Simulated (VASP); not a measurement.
# Be2ZnSe3 (P6_3mc) in VASP: a series of runs

Runs on Be2ZnSe3. Level: PBE. Tasks: single point.

Program: VASP 6.6.1. These are calculated values, not measurements. Logs are shortened: lines on timing, memory, paths and dates and some standing lists are left out, and cuts for length are marked.

### 1 The cell of the first run

It takes space group P6_3mc (No. 186, hexagonal). The conventional cell has a = 3.779 Å, b = 3.779 Å, c = 18.792 Å, α = 90.00°, β = 90.00°, γ = 120.00°. Within 3.0 Å of Be (site symmetry 3m) lie 4 Se at 2.23 to 2.30 Å. Be (site symmetry 3m) has 4 Se at 2.25 to 2.30 Å within 3.0 Å. Zn (site symmetry 3m) has 4 Se at 2.41 to 2.46 Å within 3.2 Å. Within 3.0 Å of Se (site symmetry 3m) lie 1 Be at 2.23 Å and 3 Zn at 2.41 Å. Se (site symmetry 3m) has 4 Be at 2.25 to 2.30 Å within 3.0 Å. Within 3.0 Å of Se (site symmetry 3m) lie 3 Be at 2.30 Å and 1 Zn at 2.46 Å.

### 2 Single point, PBE

INCAR

```
ALGO = Normal
EDIFF = 1E-6
ENCUT = 520
GGA = PE
ISIF = 2
ISMEAR = 0
LASPH = T
LCHARG = F
LREAL = F
LWAVE = F
NBANDS = 46
NELM = 100
PREC = Accurate
SIGMA = 0.1
```

KPOINTS

```
k-points
0
Gamma
  6 6 1
```

POSCAR

```
Be2ZnSe3
1.0
    3.7791019000      0.0000000000      0.0000000000
   -1.8895509000      3.2727982000      0.0000000000
    0.0000000000      0.0000000000     18.7915901000
Be Zn Se
4 2 6
Direct
    0.3333333000      0.6666667000      0.9959680000
    0.3333333000      0.6666667000      0.3379140000
    0.6666667000      0.3333333000      0.4959680000
    0.6666667000      0.3333333000      0.8379140000
    0.3333333000      0.6666667000      0.6688420000
    0.6666667000      0.3333333000      0.1688420000
    0.3333333000      0.6666667000      0.1149010000
    0.3333333000      0.6666667000      0.4576940000
    0.3333333000      0.6666667000      0.7996820000
    0.6666667000      0.3333333000      0.2996820000
    0.6666667000      0.3333333000      0.6149010000
    0.6666667000      0.3333333000      0.9576940000
```

Potentials or basis: VASP PAW PBE potentials, release 64 (Be, Zn, Se).

The run is started by

```
> cat potpaw_PBE.64/Be/POTCAR potpaw_PBE.64/Zn/POTCAR potpaw_PBE.64/Se/POTCAR > POTCAR
> mpirun -np 1 vasp_std > vasp.out
```

OUTCAR:

```text
EDIFF = 1E-6
   ENCUT = 520
   GGA = PE
   ISIF = 2
   ISMEAR = 0
   LASPH = T
   LREAL = F
   NELM = 100
   PREC = Accurate

 ion  position               nearest neighbor table
   1  0.333  0.667  0.996-   7 2.23  12 2.30  12 2.30  12 2.30
   2  0.333  0.667  0.338-   8 2.25  10 2.30  10 2.30  10 2.30
   3  0.667  0.333  0.496-  11 2.23   8 2.30   8 2.30   8 2.30
   4  0.667  0.333  0.838-  12 2.25   9 2.30   9 2.30   9 2.30
   5  0.333  0.667  0.669-  11 2.41  11 2.41  11 2.41   9 2.46
   6  0.667  0.333  0.169-   7 2.41   7 2.41   7 2.41  10 2.46
   7  0.333  0.667  0.115-   1 2.23   6 2.41   6 2.41   6 2.41
   8  0.333  0.667  0.458-   2 2.25   3 2.30   3 2.30   3 2.30
   9  0.333  0.667  0.800-   4 2.30   4 2.30   4 2.30   5 2.46
  10  0.667  0.333  0.300-   2 2.30   2 2.30   2 2.30   6 2.46
  11  0.667  0.333  0.615-   3 2.23   5 2.41   5 2.41   5 2.41
  12  0.667  0.333  0.958-   4 2.25   1 2.30   1 2.30   1 2.30

  LATTYP: Found a hexagonal cell.
 ALAT       =     3.7791019000
 C/A-ratio  =     4.9725015618

  Lattice vectors:

 A1 = (   3.7791019000,   0.0000000000,   0.0000000000)
 A2 = (  -1.8895509000,   3.2727982000,   0.0000000000)
 A3 = (   0.0000000000,   0.0000000000,  18.7915901000)

Analysis of symmetry for initial positions (statically):
=====================================================================
 Subroutine PRICEL returns:
 Original cell was already a primitive cell.

 Routine SETGRP: Setting up the symmetry group for a
 hexagonal supercell.

 Subroutine GETGRP returns: Found 12 space group operations
 (whereof  6 operations were pure point group operations)
 out of a pool of 24 trial point group operations.

The static configuration has the point symmetry C_3v.
 The point group associated with its full space group is C_6v.

Analysis of symmetry for dynamics (positions and initial velocities):
=====================================================================
 Subroutine PRICEL returns:
 Original cell was already a primitive cell.

 Routine SETGRP: Setting up the symmetry group for a
 hexagonal supercell.

 Subroutine GETGRP returns: Found 12 space group operations
 (whereof  6 operations were pure point group operations)
 out of a pool of 24 trial point group operations.

The dynamic configuration has the point symmetry C_3v.
 The point group associated with its full space group is C_6v.

 Subroutine INISYM returns: Found 12 space group operations
 (whereof  6 operations are pure point group operations),
 and found     1 'primitive' translations

----------------------------------------------------------------------------------------

                                     Primitive cell

  volume of cell :     232.4189

  direct lattice vectors                    reciprocal lattice vectors
     3.779101900  0.000000000  0.000000000     0.264613135  0.152774463  0.000000000
    -1.889550900  3.272798200  0.000000000     0.000000000  0.305548934  0.000000000
     0.000000000  0.000000000 18.791590100     0.000000000  0.000000000  0.053215294

  length of vectors
     3.779101900  3.779101833 18.791590100     0.305548928  0.305548934  0.053215294

  position of ions in fractional coordinates (direct lattice)
     0.333333300  0.666666700  0.995968000
     0.333333300  0.666666700  0.337914000
     0.666666700  0.333333300  0.495968000
     0.666666700  0.333333300  0.837914000
     0.333333300  0.666666700  0.668842000
     0.666666700  0.333333300  0.168842000
     0.333333300  0.666666700  0.114901000
     0.333333300  0.666666700  0.457694000
     0.333333300  0.666666700  0.799682000
     0.666666700  0.333333300  0.299682000
     0.666666700  0.333333300  0.614901000
     0.666666700  0.333333300  0.957694000

  ion indices of the primitive-cell ions
   primitive index   ion index
                 1           1
                 2           2
                 3           3
                 4           4
                 5           5
                 6           6
                 7           7
                 8           8
                 9           9
                10          10
                11          11
                12          12

----------------------------------------------------------------------------------------

 KPOINTS: k-points

Automatic generation of k-mesh.
 Grid dimensions read from file:
 generate k-points for:    6    6    1

 Generating k-lattice:

  Cartesian coordinates                     Fractional coordinates (reciprocal lattice)
     0.044102189  0.025462410  0.000000000     0.166666667  0.000000000  0.000000000
     0.000000000  0.050924822  0.000000000     0.000000000  0.166666667  0.000000000
     0.000000000  0.000000000  0.053215294     0.000000000  0.000000000  1.000000000

  Length of vectors
     0.050924821  0.050924822  0.053215294

  Shift w.r.t. Gamma in fractional coordinates (k-lattice)
     0.000000000  0.000000000  0.000000000

 Subroutine IBZKPT returns following result:
 ===========================================

 Found      7 irreducible k-points:

 Following reciprocal coordinates:
            Coordinates               Weight
  0.000000  0.000000  0.000000      1.000000
  0.166667  0.000000  0.000000      6.000000
  0.333333  0.000000  0.000000      6.000000
  0.500000  0.000000  0.000000      3.000000
  0.166667  0.166667  0.000000      6.000000
  0.333333  0.166667  0.000000     12.000000
  0.333333  0.333333  0.000000      2.000000
   k-points           NKPTS =      7   k-points in BZ     NKDIM =      7   number of bands    NBANDS=     46
   number of dos      NEDOS =    301   number of ions     NIONS =     12
   total plane-waves  NPLWV = 109760
   dimension x,y,z NGX =    28 NGY =   28 NGZ =  140
   dimension x,y,z NGXF=    56 NGYF=   56 NGZF=  280
   ions per type =               4   2   6
   NGX,Y,Z   is equivalent  to a cutoff of  12.32, 12.32, 12.39 a.u.
   NGXF,Y,Z  is equivalent  to a cutoff of  24.63, 24.63, 24.77 a.u.
 SYSTEM =  unknown system
   PREC   = accura    normal or accurate (medium, high low for compatibility)
   ISTART =      0    job   : 0-new  1-cont  2-samecut
   ICHARG =      2    charge: 1-file 2-atom 10-const
   ISPIN  =      1    spin polarized calculation?
   LNONCOLLINEAR =      F non collinear calculations
   LSORBIT =      F    spin-orbit coupling
   LASPH  =      T    aspherical Exc in radial PAW
   ENCUT  =  520.0 eV  38.22 Ry    6.18 a.u.   7.03  7.03 34.94*2*pi/ulx,y,z
   NELM   =    100;   NELMIN=  2; NELMDL= -5     # of ELM steps
   EDIFF  = 0.1E-05   stopping-criterion for ELM
   LREAL  =      F    real-space projection
   EDIFFG = 0.1E-04   stopping-criterion for IOM
   NSW    =      0    number of steps for IOM
   IBRION =     -1    ionic relax: 0-MD 1-quasi-New 2-CG
   NFREE  =      0    steps in history (QN), initial steepest desc. (CG)
   ISIF   =      2    stress and relaxation
   ISYM   =      2    0-nonsym 1-usesym 2-fastsym
   POTIM  = 0.5000    time-step for ionic-motion
   TEBEG  =    0.0;   TEEND  =   0.0 temperature during run
   PSTRESS=    0.0 pullay stress
   NELECT =      68.0000    total number of electrons
   NUPDOWN=      -1.0000    fix difference up-down
   EMIN   =  10.00;   EMAX   =-10.00  energy-range for DOS
   EFERMI =   0.00;   METHOD = LEGACY
   ISMEAR =     0;   SIGMA  =   0.10  broadening in eV -4-tet -1-fermi 0-gaus
   EFERMI_NEDOS =   21; number of points for ismear=-14 and -15
   IALGO  =     38    algorithm
   IMIX   =      4    mixing-type and parameters
     AMIX     =   0.40;   BMIX     =  1.00
     AMIX_MAG =   1.60;   BMIX_MAG =  1.00
  volume/ion in A,a.u.               =      19.37       130.70
  Fermi-wavevector in a.u.,A,eV,Ry     =   1.086811  2.053775 16.070631  1.181158
  Thomas-Fermi vector in A             =   2.222956
   LORBIT       =      0    0 simple, 1 ext, 2 COOP (PROOUT), +10 PAW based schemes
   GGA     = PE    functional components
   LHFCALC =     F    Hartree Fock is set to
   AEXX    =    0.0000 exact exchange contribution
   IVDW    =     0    specifies the selected vdW correction
   LEPSILON=     F    determine dielectric tensor
   LRPA    =     F    only Hartree local field effects (RPA)
 non-spin polarized calculation
 Gauss-broadening in eV      SIGMA  =   0.10
  energy-cutoff  :      520.00
  volume of cell :      232.42
 maximum number of plane-waves:      6279
   NGX = 15   NGY = 15   NGZ = 69

 number of electron      67.9999980 magnetization

 Free energy of the ion-electron system (eV)
  ---------------------------------------------------
  ext. energy  EPLUGINS =         0.00000000
  ---------------------------------------------------
  free energy    TOTEN  =       -46.89508867 eV

  energy without entropy =      -46.89508867  energy(sigma->0) =      -46.89508867

 E-fermi :   3.3533     XC(G=0):  -9.3042

 val. band max:        2.8547069422   @ k =   0.0000   0.0000   0.0000
 cond. band min:       5.2481800252   @ k =   0.5000   0.0000   0.0000
 fundamental gap:      2.3934730830
 Fermi energy:         3.3532613015

 k-point     1 :       0.0000    0.0000    0.0000
  band No.  band energies     occupation
      1     -10.9774      2.00000
      2     -10.8194      2.00000
      3     -10.6773      2.00000
      4     -10.3099      2.00000
      5     -10.0983      2.00000
      6      -9.8698      2.00000
[... 38 lines left out ...]
     45       7.9555      0.00000
     46       7.9880      0.00000

 k-point     2 :       0.1667    0.0000    0.0000
  band No.  band energies     occupation
      1     -10.7758      2.00000
      2     -10.6293      2.00000
      3     -10.4918      2.00000
      4     -10.1560      2.00000
      5      -9.9574      2.00000
      6      -9.7541      2.00000
[... 38 lines left out ...]
     45       8.1086      0.00000
     46       8.3883      0.00000

 k-point     3 :       0.3333    0.0000    0.0000
  band No.  band energies     occupation
      1     -10.2758      2.00000
      2     -10.1660      2.00000
      3     -10.0568      2.00000
      4      -9.8227      2.00000
      5      -9.6734      2.00000
      6      -9.5464      2.00000
[... 38 lines left out ...]
     45       8.6014      0.00000
     46       8.8833      0.00000

 k-point     4 :       0.5000    0.0000    0.0000
  band No.  band energies     occupation
      1      -9.9087      2.00000
      2      -9.8431      2.00000
      3      -9.7777      2.00000
      4      -9.6557      2.00000
      5      -9.5691      2.00000
      6      -9.5144      2.00000
[... 38 lines left out ...]
     45       8.1622      0.00000
     46       8.4885      0.00000

 k-point     5 :       0.1667    0.1667    0.0000
  band No.  band energies     occupation
      1     -10.4207      2.00000
      2     -10.2984      2.00000
      3     -10.1776      2.00000
      4      -9.9093      2.00000
      5      -9.7418      2.00000
      6      -9.5900      2.00000
[... 38 lines left out ...]
     45       8.5419      0.00000
     46       8.5653      0.00000

 k-point     6 :       0.3333    0.1667    0.0000
  band No.  band energies     occupation
      1      -9.9315      2.00000
      2      -9.8612      2.00000
      3      -9.7891      2.00000
      4      -9.6554      2.00000
      5      -9.5583      2.00000
      6      -9.4963      2.00000
[... 38 lines left out ...]
     45       8.6695      0.00000
     46       8.7377      0.00000

 k-point     7 :       0.3333    0.3333    0.0000
  band No.  band energies     occupation
      1      -9.6531      2.00000
      2      -9.6531      2.00000
      3      -9.5853      2.00000
      4      -9.5853      2.00000
      5      -9.5799      2.00000
      6      -9.5799      2.00000
[... 38 lines left out ...]
     45       9.8813      0.00000
     46       9.8815      0.00000

------------------------ aborting loop because EDIFF is reached ----------------------------------------

  FORCE on cell =-STRESS in cart. coord.  units (eV):
  Direction    XX          YY          ZZ          XY          YZ          ZX
  --------------------------------------------------------------------------------------
  -------------------------------------------------------------------------------------
  Total        0.3406757      0.3406756      0.2960536      0.0000000      0.0000000      0.0000000
  in kB        2.3484446      2.3484445      2.0408426      0.0000000      0.0000000      0.0000000
  external PRESSURE =       2.2459106 kB  Pullay stress =       0.0000000 kB

 VOLUME and BASIS-vectors are now :
 -----------------------------------------------------------------------------
  energy-cutoff  :      520.00
  volume of cell :      232.42
      direct lattice vectors                 reciprocal lattice vectors
     3.779101900  0.000000000  0.000000000     0.264613135  0.152774463  0.000000000
    -1.889550900  3.272798200  0.000000000     0.000000000  0.305548934  0.000000000
     0.000000000  0.000000000 18.791590100     0.000000000  0.000000000  0.053215294

 POSITION                                       TOTAL-FORCE (eV/Angst)
 -----------------------------------------------------------------------------------
     -0.00000      2.18187     18.71582        -0.000000     -0.000000     -0.004222
     -0.00000      2.18187      6.34994        -0.000000     -0.000000     -0.005386
      1.88955      1.09093      9.32003         0.000000     -0.000000     -0.004222
      1.88955      1.09093     15.74574         0.000000     -0.000000     -0.005386
     -0.00000      2.18187     12.56860         0.000000     -0.000000      0.012612
      1.88955      1.09093      3.17281         0.000000      0.000000      0.012612
     -0.00000      2.18187      2.15917        -0.000000      0.000000     -0.012884
     -0.00000      2.18187      8.60080        -0.000000     -0.000000     -0.000639
     -0.00000      2.18187     15.02730         0.000000     -0.000000      0.010519
      1.88955      1.09093      5.63150        -0.000000      0.000000      0.010519
      1.88955      1.09093     11.55497        -0.000000     -0.000000     -0.012884
      1.88955      1.09093     17.99659         0.000000     -0.000000     -0.000639
 -----------------------------------------------------------------------------------
    total drift:                                0.000026     -0.000017     -0.002495

  FREE ENERGIE OF THE ION-ELECTRON SYSTEM (eV)
  ---------------------------------------------------
  free  energy   TOTEN  =       -46.8950886651 eV

  energy  without entropy=      -46.8950886651  energy(sigma->0) =      -46.89508867
```

Wall time 71 s (1 thread of Intel Xeon Platinum 8488C (Sapphire Rapids), shared host); peak memory 0.34 GiB.

What came out:

```
Free energy            : -46.8951 eV
Pressure               : 0.2 GPa
Largest force          : 0.013 eV/Å
Band gap on the k mesh : 2.39 eV (least direct gap 2.49 eV)
```

Forces on the atoms (eV/Å):
```
Be   0.000  0.000 -0.004
Be   0.000  0.000 -0.005
Be   0.000  0.000 -0.004
Be   0.000  0.000 -0.005
Zn   0.000  0.000  0.013
Zn   0.000  0.000  0.013
Se   0.000  0.000 -0.013
Se   0.000  0.000 -0.001
Se   0.000  0.000  0.011
Se   0.000  0.000  0.011
Se   0.000  0.000 -0.013
Se   0.000  0.000 -0.001
```

A k mesh can miss the band edges.

### 3 Single point, PBE

INCAR

```
  PREC = Accurate
  ENCUT = 520
  EDIFF = 1E-6
  ISMEAR = 0
  SIGMA = 0.02
  LREAL = F
  LASPH = T
  NELM = 80
  ALGO = Normal
  ISIF = 2
  LWAVE = F
  LCHARG = T
  GGA = PE
  LELF = T
  LVHAR = T
  NBANDS = 46
```

KPOINTS

```
Automatic mesh
0
Gamma
  12 12 2
```

POSCAR

```
Be2ZnSe3
1.0
    3.7791018718     -0.0000000289      0.0000000000
   -1.8895509109      3.2727982389      0.0000000000
    0.0000000000      0.0000000000     18.7915901000
Be Zn Se
4 2 6
Direct
    0.3333333333      0.6666666667      0.9959680000
    0.3333333333      0.6666666667      0.3379140000
    0.6666666667      0.3333333333      0.4959680000
    0.6666666667      0.3333333333      0.8379140000
    0.3333333333      0.6666666667      0.6688420000
    0.6666666667      0.3333333333      0.1688420000
    0.3333333333      0.6666666667      0.1149010000
    0.3333333333      0.6666666667      0.4576940000
    0.3333333333      0.6666666667      0.7996820000
    0.6666666667      0.3333333333      0.2996820000
    0.6666666667      0.3333333333      0.6149010000
    0.6666666667      0.3333333333      0.9576940000
```

Potentials or basis: VASP PAW PBE potentials, release 64 (Be, Zn, Se).

The run is started by

```
> cat potpaw_PBE.64/Be/POTCAR potpaw_PBE.64/Zn/POTCAR potpaw_PBE.64/Se/POTCAR > POTCAR
> mpirun -np 1 vasp_std > vasp.out
```

Wall time 5.3 min (1 thread of Intel Xeon Platinum 8488C (Sapphire Rapids), shared host); peak memory 0.52 GiB.

It converged, with:

```
Free energy            : -46.9174 eV
Pressure               : 0.2 GPa
Largest force          : 0.013 eV/Å
Band gap on the k mesh : 2.39 eV (least direct gap 2.49 eV)
```

Forces in eV/Å, atoms in the order of the input:
```
Be   0.000  0.000 -0.005
Be   0.000  0.000 -0.004
Be   0.000  0.000 -0.005
Be   0.000  0.000 -0.004
Zn   0.000  0.000  0.010
Zn   0.000  0.000  0.010
Se   0.000  0.000 -0.013
Se   0.000  0.000  0.000
Se   0.000  0.000  0.012
Se   0.000  0.000  0.012
Se   0.000  0.000 -0.013
Se   0.000  0.000  0.000
```

Levels at points of the mesh, in eV from the valence-band top:
```csv
k point,band 32,band 33,band 34,band 35,band 36,band 37
"(0.00, 0.00, 0.00)",-0.08,0.00,0.00,2.49,3.03,3.19
"(0.50, 0.00, 0.00)",-1.79,-1.26,-1.06,2.39,2.79,2.94
"(0.00, 0.00, 0.50)",-0.04,-0.04,-0.04,2.94,2.94,3.22
"(0.50, 0.00, 0.50)",-2.09,-1.15,-1.15,2.71,2.71,2.98
```

A k mesh can miss the band edges.
